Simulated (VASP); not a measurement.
Here is a VASP 6.6.1 calculation.

File INCAR:

```
PREC     = Accurate       # precision mode
ENCUT    = 600            # plane-wave cutoff, eV
EDIFF    = 1E-8           # SCF threshold, eV
ISMEAR   = 0              # smearing method
SIGMA    = 0.01           # smearing width, eV
LREAL    = False          # projectors in reciprocal space
LASPH    = True           # aspherical terms in the spheres
NELM     = 60             # most SCF steps
ALGO     = Normal         # electronic algorithm
ISIF     = 3              # what is computed and relaxed
LWAVE    = False          # write WAVECAR
LCHARG   = True           # write CHGCAR
GGA      = CA             # functional
IBRION   = 6              # ionic algorithm
NFREE    = 2            
POTIM    = 0.015          # step
NSW      = 1              # ionic steps
```

The input KPOINTS:

```
Automatic mesh
0
Gamma
  8 8 8
```

POSCAR

```
LiCl
1.0
    0.0000000000      2.5014000000      2.5014000000
    2.5014000000      0.0000000000      2.5014000000
    2.5014000000      2.5014000000      0.0000000000
Li Cl
1 1
Direct
    0.0000000000      0.0000000000      0.0000000000
    0.5000000000      0.5000000000      0.5000000000
```

Potentials or basis: VASP PAW LDA potentials, release 64 (Li_sv, Cl).

The run is started by

```console
$ cat potpaw_LDA.64/Li_sv/POTCAR potpaw_LDA.64/Cl/POTCAR > POTCAR
$ mpirun -np 1 vasp_std > vasp.out
```

Estimate the elastic constants C11, C12, C44.

68, 21, 27 GPa.

What does it give for the Voigt bulk modulus?

37 GPa.

Predict the highest phonon frequency at Γ, LO-TO splitting left out.

212 cm⁻¹.

Elastic tensor in Voigt notation (GPa, in the Cartesian axes of the cell as first typed):
```
68 21 21  0  0  0
21 68 21  0  0  0
21 21 68  0  0  0
 0  0  0 27  0  0
 0  0  0  0 27  0
 0  0  0  0  0 27
```

Pressure term: the cell is under a tension of 0.97 GPa (a pressure of −0.97 GPa), the mean of the first three numbers on OUTCAR's first "in kB" line. By convention, VASP's IBRION = 6 tables give the curvature of the energy in logarithmic strain, while the moduli and stability follow from the slopes of stress against strain. In a stressed cell the two differ by the pressure in the nine constants of the upper-left block (C11, C12, …, C33). So 0.97 GPa was taken from those nine, and the others, such as C44, are unchanged. That makes C11 68 GPa in place of 69, and the Voigt bulk modulus 37 GPa in place of 38.

Caveat: the cutoff is under 1.25 times the usual one of these potentials, so pressure, stress and relaxed cells hold a basis-set (Pulay) error.

Time and hardware: the LDA elastic-constant run behind this (2 atoms in its input) took 2 min (wall time) on one MPI rank of Intel Xeon 6975P-C (Granite Rapids). The host was shared with other jobs, which can slow a run.
